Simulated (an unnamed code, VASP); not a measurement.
One calculation of HfN, two programs

INCAR

```
SYSTEM = HfN
PREC = Accurate
ENCUT = 520
EDIFF = 1E-6
ISMEAR = 0
SIGMA = 0.15
LREAL = .False.
LASPH = .True.
NELM = 80
ALGO = Normal
ISIF = 2
LWAVE = .False.
LCHARG = .False.
GGA = CA
NBANDS = 23
```

Contents of KPOINTS:

```
Automatic mesh
0
Gamma
  14 14 10
  0 0 0
```

File POSCAR:

```
HfN
1.0
    0.0000000000     -2.2339756809     -2.2339756809
    0.0000000000      2.2339756809     -2.2339756809
    4.4679513618      0.0000000000      0.0000000000
Hf N
2 2
Direct
    0.5098216066      0.4901783934      0.5000000000
   -0.0098216066      0.0098216066      0.0000000000
    0.5044835232      0.4955164768      0.0000000000
   -0.0044835232      0.0044835232      0.5000000000
```

Input for the unnamed code:

```yaml
crystal:
  lattice:
    - [0.0, -2.2339756809, -2.2339756809]
    - [0.0, 2.2339756809, -2.2339756809]
    - [4.4679513618, 0.0, 0.0]
  atoms:
    - { symbol: Hf, position: [0.5098216066, 0.4901783934, 0.5] }
    - { symbol: Hf, position: [-0.0098216066, 0.0098216066, 0.0] }
    - { symbol: "N", position: [0.5044835232, 0.4955164768, 0.0] }
    - { symbol: "N", position: [-0.0044835232, 0.0044835232, 0.5] }
basis:
  ecutwfc: 520.0
kpoints:
  mp_grid: { grid: [14, 14, 10] }
hamiltonian:
  xc: lda
  pseudopotentials: { kind: paw, paw: { folder: soft_1 } }
scf:
  occupations: { method: gaussian, width: 0.15 }
output:
  forces: true
  stress: true
  eigenvalues: true
  write_density: true
  write_potential: true
  elf: true
  volumetric_format: npy
```

Change from the starting cell: mode 4 frozen in at -0.042 Å and mode 11 at -0.043 Å (largest displacements).

Alike in both runs: task single point; functional LDA; k mesh 14 × 14 × 10; occupations gaussian, width 0.15 eV; no spin polarisation.

```csv
,VASP,unnamed code
version,VASP 6.6.1,unnamed code
potentials or method,"VASP PAW LDA potentials, release 64 (Hf_pv, N), cutoff 520 eV","scalar-relativistic, plane waves, PAW"
valence electrons in the cell,30,62
```

|  | VASP | unnamed code | unnamed code less VASP |
| --- | --- | --- | --- |
| gap on the k mesh at the Fermi level (eV) | none | none | - |
| pressure (GPa) | -0.5 | 0.7 | +1.19 |
| traceless stress, the component that is largest in VASP (GPa) | 1.46 | 1.47 | +0.003 |
| rms of the force components (eV/Å) | 0.461 | 0.461 | -0.0002 |

LDA's correlation is that of Perdew and Zunger in VASP and of Perdew and Wang (1992) in the unnamed code. Atom by atom the forces differ by 0.002 eV/Å (rms over components). A gap of «none» marks a metal or a gap that the smearing closes. VASP's potentials hold 30 valence electrons a cell and the unnamed code's 62, so a difference there can come from the potentials and not from the codes.

Neither program's run includes spin-orbit coupling.

Time and hardware:

- unnamed code: 49 s of wall time on 2 threads of an Arm Neoverse N1, started by `dft run input.yaml --threads 2 --pin off --max-ram 4096MiB --backend cpu --events-out ev --progress --plain --runs-dir out`.

Each run was timed once on a shared host, so it is rough. A run may also have computed things that aren't shown. The unnamed code was a development build.
